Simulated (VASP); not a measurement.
## B: single point with LDA

The system is B.

```
CELL_PARAMETERS angstrom
2.10039 0.00000 0.00000
-1.05019 1.81899 0.00000
0.00000 0.00000 3.40263
ATOMIC_POSITIONS crystal
B 0.33333 0.66667 0.25000
B 0.66667 0.33333 0.75000
```

This isn't the form of B at room conditions, which is rhombohedral.

| Property | Result |
| --- | --- |
| Program | VASP 6.6.1 |
| Task | single point |
| Functional | LDA |
| Potentials or basis | VASP PAW LDA potentials, release 64 (B) |
| Cutoff | 500 eV |
| k mesh | 16 × 16 × 9 |
| Occupations | fermi-dirac, width 0.05 eV |
| Spin | no spin polarisation |

* Pressure: -25.4 GPa
* Band gap on the k mesh: zero (bands 3 and 4 overlap by 8.46 eV)

Stress tensor (GPa, compression positive):
```
-32.14   0.00   0.00
  0.00 -32.14   0.00
  0.00   0.00 -11.97
```

Levels at points of the mesh, in eV from the Fermi level:
```csv
k point,band 1,band 2,band 3,band 4,band 5,band 6
"(0.00, 0.00, 0.00)",-17.88,-9.07,-5.25,11.41,11.41,14.02
"(0.50, 0.00, 0.00)",-9.48,-8.35,-0.53,1.17,3.46,4.81
```

Wall time 7.9 s on 1 thread of Intel Xeon 8481C, on a shared host, peak memory 0.12 GiB.

Caveat: the stress differs along the axes, from -32 to -12 GPa.
